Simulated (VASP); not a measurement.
KTaO3: elastic constants with PBE

KTaO3:

```
CELL_PARAMETERS angstrom
3.98830 0.00000 0.00000
0.00000 3.98830 0.00000
0.00000 0.00000 3.98830
ATOMIC_POSITIONS crystal
K 0.50000 0.50000 0.50000
Ta 0.00000 0.00000 0.00000
O 0.50000 0.00000 0.00000
O 0.00000 0.50000 0.00000
O 0.00000 0.00000 0.50000
```

* Program: VASP 6.6.1
* Task: elastic constants
* Functional: PBE
* Potentials or basis: VASP PAW PBE potentials, release 64 (K_sv, Ta_pv, O)
* Cutoff: 600 eV
* k mesh: 6 × 6 × 6
* Occupations: fermi-dirac, width 0.02 eV
* Spin: no spin polarisation
* Dipole correction: no
* Ions in elastic constants: relaxed
* Further INCAR settings: ALGO = Normal; EDIFF = 1e-08; IBRION = 6; POTIM = 0.015; NSW = 1; ISIF = 3

* Elastic constants C11, C12, C44: 472, 86, 101 GPa
* Voigt bulk modulus: 215 GPa
* Highest phonon frequency at Γ, LO-TO splitting left out: 546 cm⁻¹

Phonon frequencies in cm⁻¹ (negative: imaginary):
```tsv
q point	frequencies
(0.000, 0.000, 0.000)	0 0 0 91 91 91 192 192 192 257 257 257 546 546 546
```

Elastic tensor in Voigt notation (GPa, in the Cartesian axes of the cell as first typed):
```
472  86  86   0   0   0
 86 472  86   0   0   0
 86  86 472   0   0   0
  0   0   0 101   0   0
  0   0   0   0 101   0
  0   0   0   0   0 101
```

Clamped-ion elastic tensor (GPa):
```
472  86  86   0   0   0
 86 472  86   0   0   0
 86  86 472   0   0   0
  0   0   0 101   0   0
  0   0   0   0 101   0
  0   0   0   0   0 101
```

It took 7.4 min on 1 thread of Intel(R) Xeon(R) 6975P-C (Granite Rapids), on a shared host, peak memory 0.37 GiB.

On the elastic constants: the cell is under a pressure of 5.9 GPa, the mean of the first three numbers on the first "in kB" line of OUTCAR. With IBRION = 6, VASP's tables follow a convention in which the nine constants of the upper-left block (C11, C12, …, C33) lack the cell's pressure, while stability, moduli and sound speeds follow from the slopes of stress against strain, which include it. So 5.9 GPa was added to those nine, and the others, such as C44, are unchanged. That makes C11 472 GPa in place of 466, and the Voigt bulk modulus 215 GPa in place of 209.

Caveat: the cell is under stress, which shifts elastic constants.
